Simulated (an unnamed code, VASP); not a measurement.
GaN in VASP and in the unnamed code

Contents of POSCAR:

```
GaN
1.0
    3.1831704293      0.0000000000      0.0000000000
   -1.5915852147      2.7567064564      0.0000000000
    0.0000000000      0.0000000000      5.1837795818
Ga N
2 2
Direct
    0.3333333333      0.6666666667     -0.0368547464
    0.6666666667      0.3333333333      0.4631452536
    0.3333333333      0.6666666667      0.4138547464
    0.6666666667      0.3333333333      0.9138547464
```

INCAR.step1

```
SYSTEM = GaN
ALGO = Normal
EDIFF = 1E-4
ENCUT = 520
GGA = PE
ISMEAR = 0
LASPH = .TRUE.
LCHARG = .FALSE.
LREAL = .FALSE.
LWAVE = .TRUE.
NBANDS = 26
NELM = 60
PREC = Accurate
SIGMA = 0.01
```

INCAR.step2

```
SYSTEM = GaN
ALGO = Normal
EDIFF = 1E-6
ENCUT = 520
ISIF = 2
ISMEAR = 0
ISTART = 1
LASPH = .TRUE.
LCHARG = .FALSE.
LMIXTAU = .TRUE.
LREAL = .FALSE.
LWAVE = .FALSE.
METAGGA = R2SCAN
NBANDS = 26
NELM = 60
PREC = Accurate
SIGMA = 0.01
```

Contents of KPOINTS:

```
k-points
0
G
  15 15 8
  0 0 0
```

Input for the unnamed code:

```yaml
crystal:
  lattice:
    - [3.1831704293, 0.0, 0.0]
    - [-1.5915852147, 2.7567064564, 0.0]
    - [0.0, 0.0, 5.1837795818]
  atoms:
    - { symbol: Ga, position: [0.3333333333, 0.6666666667, -0.0368547464] }
    - { symbol: Ga, position: [0.6666666667, 0.3333333333, 0.4631452536] }
    - { symbol: "N", position: [0.3333333333, 0.6666666667, 0.4138547464] }
    - { symbol: "N", position: [0.6666666667, 0.3333333333, 0.9138547464] }
basis:
  ecutwfc: 600.0
  xc_grid: 2
kpoints:
  mp_grid: { grid: [15, 15, 8] }
hamiltonian:
  xc: r2scan
  pseudopotentials: { kind: paw, paw: { folder: soft_1 } }
scf:
  occupations: { method: fixed }
output:
  forces: true
  stress: true
  eigenvalues: true
  polarization: {}
```

Change from the starting cell: polar distortion scaled by 0.40.

Alike in both runs: task single point; functional r2SCAN; k mesh 15 × 15 × 8; no spin polarisation.

|  | VASP | unnamed code |
| --- | --- | --- |
| version | VASP 6.6.1 | unnamed code |
| potentials or method | VASP PAW PBE potentials, release 64 (Ga_d, N) | scalar-relativistic, plane waves, PAW |
| plane-wave cutoff (eV) | 520 | 600 |
| occupations | gaussian, width 0.01 eV | fixed |
| valence electrons in the cell | 36 | 36 |

```csv
,VASP,unnamed code,unnamed code less VASP
gap on the k mesh at the Fermi level (eV),2.26,2.26,-0.001
least direct gap on the mesh (eV),2.26,2.26,-0.001
pressure (GPa),8.6,7.5,-1.16
"traceless stress, the component that is largest in VASP (GPa)",-12.15,-11.04,+1.113
rms of the force components (eV/Å),0.721,0.697,-0.0244
```

VASP's potentials were made for PBE, not for r2SCAN. Atom by atom the forces differ by 0.024 eV/Å (rms over components).

Time and hardware:

|  | VASP | unnamed code |
| --- | --- | --- |
| wall time | not given | 32 s |
| run on | 1 core | 4 threads |
| processor | Intel Xeon Platinum 8488C (Sapphire Rapids) | AMD EPYC 7R43 (Zen 3) |
| launch command | `mpirun -np 1 vasp_std > vasp.out` | `dft run input.yaml --threads 4 --pin off --max-ram 10240MiB --backend cpu --events-out ev --progress --plain --runs-dir out` |

Each time is that of a single run on a host shared with other jobs, which can slow it. A run may also have computed things that aren't shown. The unnamed code was a development build. These times show the scale of the cost.
